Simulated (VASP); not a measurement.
# CaO (Fm-3m) in VASP: notebook

The runs below take CaO through vibrations by perturbation theory, elastic constants, dielectric tensor, with PBE, LDA, r2SCAN.

Everything below comes from runs of VASP 6.6.1. Logs are shortened: lines on timing, memory, paths and dates and some standing lists are left out, and cuts for length are marked.

## Step 1: The cell of the first run

Symmetry: Fm-3m, No. 225, cubic system. The conventional cell has a = 4.807 Å, b = 4.807 Å, c = 4.807 Å, α = 90.00°, β = 90.00°, γ = 90.00°. Within 3.2 Å of Ca (site symmetry m-3m) lie 6 O at 2.40 Å. O (site symmetry m-3m) has 6 Ca at 2.40 Å within 3.2 Å.

## Step 2: Vibrations by perturbation theory, PBE

Input file INCAR:

```
  PREC = Accurate
  ENCUT = 520
  EDIFF = 1E-8
  ISMEAR = 0
  SIGMA = 0.01
  LREAL = F
  LASPH = T
  NELM = 100
  ALGO = Normal
  ISIF = 2
  LWAVE = F
  LCHARG = F
  GGA = PE
  IBRION = 8
  NSW = 1
  LEPSILON = T
```

Input file KPOINTS:

```
Automatic mesh
0
Gamma
  8 8 8
```

Input file POSCAR:

```
CaO
1.0
    0.0000000000      2.4035556960      2.4035556960
    2.4035556960      0.0000000000      2.4035556960
    2.4035556960      2.4035556960      0.0000000000
Ca O
1 1
Direct
    0.0000000000      0.0000000000      0.0000000000
    0.5000000000      0.5000000000      0.5000000000
```

Potentials or basis: VASP PAW PBE potentials, release 64 (Ca_sv, O).

Command:

```bash
$ cat potpaw_PBE.64/Ca_sv/POTCAR potpaw_PBE.64/O/POTCAR > POTCAR
$ mpirun -np 1 vasp_std > vasp.out
```

OUTCAR:

```text
PREC = Accurate
   ENCUT = 520
   EDIFF = 1E-8
   ISMEAR = 0
   LREAL = F
   LASPH = T
   NELM = 100
   ISIF = 2
   GGA = PE
   IBRION = 8
   NSW = 1
   LEPSILON = T

 ion  position               nearest neighbor table
   1  0.000  0.000  0.000-   2 2.40   2 2.40   2 2.40   2 2.40   2 2.40   2 2.40
   2  0.500  0.500  0.500-   1 2.40   1 2.40   1 2.40   1 2.40   1 2.40   1 2.40

  LATTYP: Found a face centered cubic cell.
 ALAT       =     4.8071113920

  Lattice vectors:

 A1 = (   0.0000000000,   2.4035556960,   2.4035556960)
 A2 = (   2.4035556960,   0.0000000000,   2.4035556960)
 A3 = (   2.4035556960,   2.4035556960,   0.0000000000)

Analysis of symmetry for initial positions (statically):
=====================================================================
 Subroutine PRICEL returns:
 Original cell was already a primitive cell.

 Routine SETGRP: Setting up the symmetry group for a
 face centered cubic supercell.

 Subroutine GETGRP returns: Found 48 space group operations
 (whereof 48 operations were pure point group operations)
 out of a pool of 48 trial point group operations.

The static configuration has the point symmetry O_h .

Analysis of symmetry for dynamics (positions and initial velocities):
=====================================================================
 Subroutine PRICEL returns:
 Original cell was already a primitive cell.

 Routine SETGRP: Setting up the symmetry group for a
 face centered cubic supercell.

 Subroutine GETGRP returns: Found 48 space group operations
 (whereof 48 operations were pure point group operations)
 out of a pool of 48 trial point group operations.

The dynamic configuration has the point symmetry O_h .

 Subroutine INISYM returns: Found 48 space group operations
 (whereof 48 operations are pure point group operations),
 and found     1 'primitive' translations

----------------------------------------------------------------------------------------

                                     Primitive cell

  volume of cell :      27.7711

  direct lattice vectors                    reciprocal lattice vectors
     0.000000000  2.403555696  2.403555696    -0.208025136  0.208025136  0.208025136
     2.403555696  0.000000000  2.403555696     0.208025136 -0.208025136  0.208025136
     2.403555696  2.403555696  0.000000000     0.208025136  0.208025136 -0.208025136

  length of vectors
     3.399141063  3.399141063  3.399141063     0.360310104  0.360310104  0.360310104

  position of ions in fractional coordinates (direct lattice)
     0.000000000  0.000000000  0.000000000
     0.500000000  0.500000000  0.500000000

  ion indices of the primitive-cell ions
   primitive index   ion index
                 1           1
                 2           2

----------------------------------------------------------------------------------------

 KPOINTS: Automatic mesh

Automatic generation of k-mesh.
 Grid dimensions read from file:
 generate k-points for:    8    8    8

 Generating k-lattice:

  Cartesian coordinates                     Fractional coordinates (reciprocal lattice)
    -0.026003142  0.026003142  0.026003142     0.125000000  0.000000000  0.000000000
     0.026003142 -0.026003142  0.026003142     0.000000000  0.125000000  0.000000000
     0.026003142  0.026003142 -0.026003142     0.000000000  0.000000000  0.125000000
[... 509 lines left out ...]
  free energy    TOTEN  =        -0.23507250 eV

  energy without entropy =       -0.23507250

------------------------ aborting loop because EDIFF is reached ----------------------------------------

--------------------------------------- Ionic step        2  -------------------------------------------

------------------------ aborting loop because EDIFF is reached ----------------------------------------

--------------------------------------- Ionic step        3  -------------------------------------------

------------------------ aborting loop because EDIFF is reached ----------------------------------------

 PIEZOELECTRIC TENSOR FIELD DIRECTION 3  (e Angst)
 -----------------------------------------------------------------------------
     0.00001  0.00000 -0.00000           ( -0.00001  0.00000 -0.00000)
     0.00000  0.00001 -0.00000           (  0.00000 -0.00001  0.00000)
    -0.00000 -0.00000 -0.00072           ( -0.00000  0.00000 -0.00000)

 PIEZOELECTRIC TENSOR FIELD DIRECTION 3  (C/m^2)
 -----------------------------------------------------------------------------
     0.00000  0.00000 -0.00000
     0.00000  0.00000 -0.00000
    -0.00000 -0.00000 -0.00042

--------------------------------------- Ionic step        4  -------------------------------------------

------------------------ aborting loop because EDIFF is reached ----------------------------------------

[... ionic steps 5 to 6 ...]

--------------------------------------- Ionic step        7  -------------------------------------------

 Free energy of the ion-electron system (eV)
  ---------------------------------------------------
  ---------------------------------------------------
  free energy    TOTEN  =        -0.36447209 eV

  energy without entropy =       -0.36447209

------------------------ aborting loop because EDIFF is reached ----------------------------------------

 INTERNAL STRAIN TENSOR  FOR ION    2  DIRECTION 1   (eV/Angst):
 -----------------------------------------------------------------------------
     0.01850 -0.00000 -0.00000
    -0.00000 -0.01054 -0.00000
     0.00000 -0.00000 -0.01054

 MACROSCOPIC STATIC DIELECTRIC TENSOR (including local field effects in DFT)
 ------------------------------------------------------
           3.790398     0.000000    -0.000000
           0.000000     3.790398     0.000000
           0.000000     0.000000     3.790398
 ------------------------------------------------------

 PIEZOELECTRIC TENSOR (including local field effects)  for field in x, y, z        (e  Angst)
          XX          YY          ZZ          XY          YZ          ZX
  --------------------------------------------------------------------------------
  x     0.00000     0.00000     0.00000     0.00000     0.00000     0.00000
  y     0.00000     0.00000     0.00000     0.00000     0.00000     0.00000
  z     0.00000     0.00000     0.00000     0.00000     0.00000     0.00000

 PIEZOELECTRIC TENSOR (including local field effects)  for field in x, y, z        (C/m^2)
          XX          YY          ZZ          XY          YZ          ZX
  --------------------------------------------------------------------------------
  x     0.00000     0.00000     0.00000     0.00000     0.00000     0.00000
  y     0.00000     0.00000     0.00000     0.00000     0.00000     0.00000
  z     0.00000     0.00000     0.00000     0.00000     0.00000     0.00000

 BORN EFFECTIVE CHARGES (including local field effects) (in |e|, cummulative output)
 ---------------------------------------------------------------------------------
 ion    1
    1     2.35666    -0.00000     0.00000
    2    -0.00000     2.35666     0.00000
    3    -0.00000    -0.00000     2.35666
 ion    2
    1    -2.35666     0.00000    -0.00000
    2     0.00000    -2.35666    -0.00000
    3     0.00000     0.00000    -2.35666

 INTERNAL STRAIN TENSOR FOR ION    2 for displacements in x,y,z  (eV/Angst):
          X           Y           Z          XY          YZ          ZX
  --------------------------------------------------------------------------------
  x     0.00000     0.00000     0.00000     0.00000     0.00000     0.00000
  y     0.00000     0.00000     0.00000     0.00000     0.00000     0.00000
  z     0.00000     0.00000     0.00000     0.00000     0.00000     0.00000

 SECOND DERIVATIVES (NOT SYMMETRIZED)
 ------------------------------------
               1X          1Y          1Z          2X          2Y          2Z
  1X    -3.134088    0.000000    0.000000    3.134088    0.000000    0.000000
  1Y     0.000000   -3.134088    0.000000    0.000000    3.134088    0.000000
  1Z     0.000000    0.000000   -3.134088    0.000000    0.000000    3.134088
  2X     3.103307    0.000000    0.000000   -3.103307    0.000000    0.000000
  2Y     0.000000    3.103307    0.000000    0.000000   -3.103307    0.000000
  2Z     0.000000    0.000000    3.103307    0.000000    0.000000   -3.103307

 Eigenvectors and eigenvalues of the dynamical matrix
 ----------------------------------------------------

   1 f  =    8.155697 THz    51.243755 2PiTHz  272.044766 cm-1    33.729237 meV
             X         Y         Z           dx          dy          dz
      0.000000  0.000000  0.000000     0.536037    0.000000    0.000000
      2.403556  2.403556  2.403556    -0.844194    0.000000    0.000000
[... 21 lines left out ...]
   6 f/i=    0.018213 THz     0.114437 2PiTHz    0.607528 cm-1     0.075324 meV
             X         Y         Z           dx          dy          dz
      0.000000  0.000000  0.000000     0.070729   -0.818150   -0.195685
      2.403556  2.403556  2.403556     0.044911   -0.519500   -0.124254

--------------------------------------------------------------------------------------------------------

 MACROSCOPIC STATIC DIELECTRIC TENSOR IONIC CONTRIBUTION
 ------------------------------------------------------
          11.603454    -0.000000     0.000000
          -0.000000    11.603454    -0.000000
           0.000000    -0.000000    11.603454
 ------------------------------------------------------

 ELASTIC MODULI CONTR FROM IONIC RELAXATION (kBar)
 Direction    XX          YY          ZZ          XY          YZ          ZX
 --------------------------------------------------------------------------------
 XX           0.0000      0.0000      0.0000      0.0000      0.0000      0.0000
 YY           0.0000      0.0000      0.0000      0.0000      0.0000      0.0000
 ZZ           0.0000      0.0000      0.0000      0.0000      0.0000      0.0000
 XY           0.0000      0.0000      0.0000      0.0000      0.0000      0.0000
 YZ           0.0000      0.0000      0.0000      0.0000      0.0000      0.0000
 ZX           0.0000      0.0000      0.0000      0.0000      0.0000      0.0000
 --------------------------------------------------------------------------------

 PIEZOELECTRIC TENSOR IONIC CONTR  for field in x, y, z        (C/m^2)
          XX          YY          ZZ          XY          YZ          ZX
  --------------------------------------------------------------------------------
  x     0.00000     0.00000     0.00000     0.00000     0.00000     0.00000
  y     0.00000     0.00000     0.00000     0.00000     0.00000     0.00000
  z     0.00000     0.00000     0.00000     0.00000     0.00000     0.00000
```

It took 4.4 min on 1 thread of Intel Xeon 6975P-C (Granite Rapids), shared host; peak memory 0.2 GiB.

What came out:

| Quantity | Value |
| --- | --- |
| Electronic dielectric tensor (diagonal) | 3.79 |
| Born charges (mean of the diagonal) | Ca +2.36; O -2.36 e |
| Highest phonon frequency at Γ, LO-TO splitting left out | 272 cm⁻¹ |

Phonon frequencies in cm⁻¹ (negative: imaginary):
```csv
q point,frequencies
"(0.000, 0.000, 0.000)",-1 -1 -1 272 272 272
```

Electronic dielectric tensor:
```
3.79 0.00 0.00
0.00 3.79 0.00
0.00 0.00 3.79
```

Born effective charge tensors (e):
atom 1, Ca
```
2.36 0.00 0.00
0.00 2.36 0.00
0.00 0.00 2.36
```
atom 2, O
```
-2.36  0.00  0.00
 0.00 -2.36  0.00
 0.00  0.00 -2.36
```

Caveat: the cell stands under pressure or tension, which shifts response properties.

## Step 3: Elastic constants, LDA

Input file INCAR:

```
SYSTEM = CaO
PREC = Accurate
ENCUT = 600
EDIFF = 1E-8
ISMEAR = 0
SIGMA = 0.01
LREAL = .False.
LASPH = .True.
NELM = 100
ALGO = Normal
ISIF = 3
LWAVE = .False.
LCHARG = .False.
GGA = CA
NBANDS = 15
IBRION = 6
NFREE = 2
POTIM = 0.015
NSW = 1
```

Input file KPOINTS:

```
Automatic mesh
0
Gamma
  8 8 8
  0 0 0
```

POSCAR is that of step 2.

Potentials or basis: VASP PAW LDA potentials, release 64 (Ca_sv, O).

Command:

```bash
$ cat potpaw_LDA.64/Ca_sv/POTCAR potpaw_LDA.64/O/POTCAR > POTCAR
$ mpirun -np 1 vasp_std > vasp.out
```

Wall time 3.9 min (1 thread of Intel Xeon 6975P-C (Granite Rapids), shared host); peak memory 0.25 GiB.

The run converged. Its results:

```
Elastic constants C11, C12, C44                         : 195, 51, 78 GPa
Voigt bulk modulus                                      : 99 GPa
Highest phonon frequency at Γ, LO-TO splitting left out : 252 cm⁻¹
```

Phonon frequencies in cm⁻¹ (negative: imaginary):
```csv
q point,frequencies
"(0.000, 0.000, 0.000)",0 0 0 252 252 252
```

Elastic tensor in Voigt notation (GPa, in the Cartesian axes of the cell as first typed):
```
195  51  51   0   0   0
 51 195  51   0   0   0
 51  51 195   0   0   0
  0   0   0  78   0   0
  0   0   0   0  78   0
  0   0   0   0   0  78
```

Clamped-ion elastic tensor (GPa):
```
195  51  51   0   0   0
 51 195  51   0   0   0
 51  51 195   0   0   0
  0   0   0  78   0   0
  0   0   0   0  78   0
  0   0   0   0   0  78
```

Pressure term: the cell is under a tension of 6.4 GPa (a pressure of −6.4 GPa), the mean of the first three numbers on the first "in kB" line of OUTCAR. That line isn't among those quoted here. VASP's IBRION = 6 tables leave the pressure out of the nine constants of the upper-left block (C11, C12, …, C33). This is a convention, and it matters only for a stressed cell: the moduli and the test of stability need the slopes of stress against strain, which include it. So 6.4 GPa was taken from those nine, and the others, such as C44, are unchanged. That makes C11 195 GPa in place of 202, and the Voigt bulk modulus 99 GPa in place of 106.

Caveat: the cell is under stress, which shifts elastic constants.

## Step 4: Dielectric tensor, r2SCAN

Input file INCAR:

```
SYSTEM = CaO
PREC = Accurate
ENCUT = 520
EDIFF = 1E-8
ISMEAR = 0
SIGMA = 0.01
LREAL = .FALSE.
LASPH = .TRUE.
NELM = 80
ALGO = Normal
ISIF = 2
LWAVE = .FALSE.
LCHARG = .FALSE.
METAGGA = R2SCAN
LMIXTAU = .TRUE.
LCALCEPS = .TRUE.
```

Input file KPOINTS:

```
Automatic mesh
0
G
  10 10 10
  0 0 0
```

POSCAR is that of step 3.

Potentials or basis: VASP PAW PBE potentials, release 64 (Ca_sv, O).

Command:

```bash
$ cat potpaw_PBE.64/Ca_sv/POTCAR potpaw_PBE.64/O/POTCAR > POTCAR
$ mpirun -np 1 vasp_std > vasp.out
```

OUTCAR:

```text
SYSTEM = CaO
   PREC = Accurate
   ENCUT = 520
   EDIFF = 1E-8
   ISMEAR = 0
   LREAL = .FALSE.
   LASPH = .TRUE.
   NELM = 80
   ISIF = 2
   METAGGA = R2SCAN

 ion  position               nearest neighbor table
   1  0.000  0.000  0.000-   2 2.40   2 2.40   2 2.40   2 2.40   2 2.40   2 2.40
   2  0.500  0.500  0.500-   1 2.40   1 2.40   1 2.40   1 2.40   1 2.40   1 2.40

  LATTYP: Found a face centered cubic cell.
 ALAT       =     4.8071113920

  Lattice vectors:

 A1 = (   0.0000000000,   2.4035556960,   2.4035556960)
[... 585 lines left out ...]
    2     0.00000    -2.31489     0.00000
    3    -0.00000    -0.00000    -2.31489

  FORCE on cell =-STRESS in cart. coord.  units (eV):
  Direction    XX          YY          ZZ          XY          YZ          ZX
  --------------------------------------------------------------------------------------
  -------------------------------------------------------------------------------------
  Total        0.0279794      0.0279794      0.0279794      0.0000000      0.0000000      0.0000000
  in kB        1.6141965      1.6141965      1.6141965      0.0000000      0.0000000      0.0000000
  external PRESSURE =       1.6141965 kB  Pullay stress =       0.0000000 kB

 VOLUME and BASIS-vectors are now :
 -----------------------------------------------------------------------------
  energy-cutoff  :      520.00
  volume of cell :       27.77
      direct lattice vectors                 reciprocal lattice vectors
     0.000000000  2.403555696  2.403555696    -0.208025136  0.208025136  0.208025136
     2.403555696  0.000000000  2.403555696     0.208025136 -0.208025136  0.208025136
     2.403555696  2.403555696  0.000000000     0.208025136  0.208025136 -0.208025136

 POSITION                                       TOTAL-FORCE (eV/Angst)
 -----------------------------------------------------------------------------------
      0.00000      0.00000      0.00000        -0.000000     -0.000000     -0.000000
      2.40356      2.40356      2.40356         0.000000      0.000000      0.000000
 -----------------------------------------------------------------------------------
    total drift:                                0.000000      0.000000      0.000000

  FREE ENERGIE OF THE ION-ELECTRON SYSTEM (eV)
  ---------------------------------------------------
  free  energy   TOTEN  =       -19.4541286020 eV

  energy  without entropy=      -19.4541286020  energy(sigma->0) =      -19.45412860
```

OSZICAR:

```text
N       E                     dE             d eps       ncg     rms          rms(c)
DAV:   1     0.127108208742E+03    0.12711E+03   -0.87147E+03  1128   0.139E+03
DAV:   2    -0.184340286896E+02   -0.14554E+03   -0.13665E+03  1304   0.352E+02
DAV:   3    -0.250227914226E+02   -0.65888E+01   -0.65304E+01  1420   0.789E+01
[... 13 lines left out ...]
DMP:  12    -0.194541285459E+02   -0.33702E-07   -0.28020E-07  3384   0.350E-07   0.675E-07
DMP:  13    -0.194541285695E+02   -0.23540E-07   -0.18018E-07  3384   0.205E-07   0.472E-07
DMP:  14    -0.194541285848E+02   -0.15331E-07   -0.11747E-07  3384   0.130E-07   0.315E-07
DMP:  15    -0.194541285951E+02   -0.10261E-07   -0.78000E-08  3384   0.837E-08   0.214E-07
DMP:  16    -0.194541286020E+02   -0.69078E-08   -0.53185E-08  3384   0.564E-08   0.147E-07
   1 F= -.19454129E+02 E0= -.19454129E+02  d E =-.380414E-56
```

It took 66 min on 1 thread of Intel Xeon 6975P-C (Granite Rapids), shared host; peak memory 0.53 GiB.

What came out:

```
Band gap on the k mesh                  : 4.19 eV (least direct gap 4.56 eV)
Electronic dielectric tensor (diagonal) : 3.50
Born charges (mean of the diagonal)     : Ca +2.31; O -2.31 e
```

Levels at points of the mesh, in eV from the valence-band top:
| k point | band 5 | band 6 | band 7 | band 8 | band 9 | band 10 | band 11 | band 12 |
| --- | --- | --- | --- | --- | --- | --- | --- | --- |
| (0.00, 0.00, 0.00) | -16.47 | 0.00 | 0.00 | 0.00 | 5.42 | 6.85 | 6.85 | 6.85 |
| (0.50, 0.00, 0.00) | -15.20 | -2.60 | -1.20 | -1.20 | 7.70 | 9.04 | 9.04 | 9.21 |
| (0.50, 0.50, 0.00) | -16.25 | -1.29 | -0.37 | -0.37 | 4.19 | 8.76 | 9.63 | 10.23 |

Electronic dielectric tensor:
```
3.50 0.00 0.00
0.00 3.50 0.00
0.00 0.00 3.50
```

Born effective charge tensors (e):
atom 1, Ca
```
2.31 0.00 0.00
0.00 2.31 0.00
0.00 0.00 2.31
```
atom 2, O
```
-2.31  0.00  0.00
 0.00 -2.31  0.00
 0.00  0.00 -2.31
```

Dipole moments of the cell (e·Å, modulo the quantum): ionic -14.421, -14.421, -14.421; electronic 0.000, 0.000, 0.004

Caveat: the PAW data sets were made with another functional, which shifts forces and pressure a little. A k mesh can miss the band edges.
